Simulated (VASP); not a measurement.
A run of VASP 6.6.1 is set up as follows.

The input INCAR:

```
SYSTEM = Ni
ALGO = Normal ; EDIFF = 1E-6
ENCUT = 600 ; GGA = PE
GGA_COMPAT = .False. ; ISIF = 2
ISMEAR = 0 ; LASPH = .True.
LCHARG = .True. ; LELF = .True.
LREAL = .False. ; LVHAR = .True.
LWAVE = .False. ; NBANDS = 11
NELM = 120 ; PREC = Accurate
SIGMA = 0.1
```

The input KPOINTS:

```
k-points
0
Gamma
  20 20 20
  0 0 0
```

POSCAR

```
Ni
1.0
    0.0000000000      1.7379616291      1.7379616291
    1.7379616291      0.0000000000      1.7379616291
    1.7379616291      1.7379616291      0.0000000000
Ni
1
Direct
    0.0000000000      0.0000000000      0.0000000000
```

Potentials or basis: VASP PAW PBE potentials, release 64 (Ni).

Run with:

```bash
$ cat potpaw_PBE.64/Ni/POTCAR > POTCAR
$ mpirun -np 1 vasp_std > vasp.out
```

(1) Predict the band gap on the k mesh.

(2) Estimate the pressure.

## Answers

(1) zero (bands 5 and 6 overlap by 1.02 eV).

(2) 6.5 GPa.

Caveat: the cell stands under pressure; the run has no spin polarisation.

Time and hardware: the PBE single point behind this took 32 s of wall time on one MPI rank of Intel Xeon 8481C. The host was shared with other jobs.
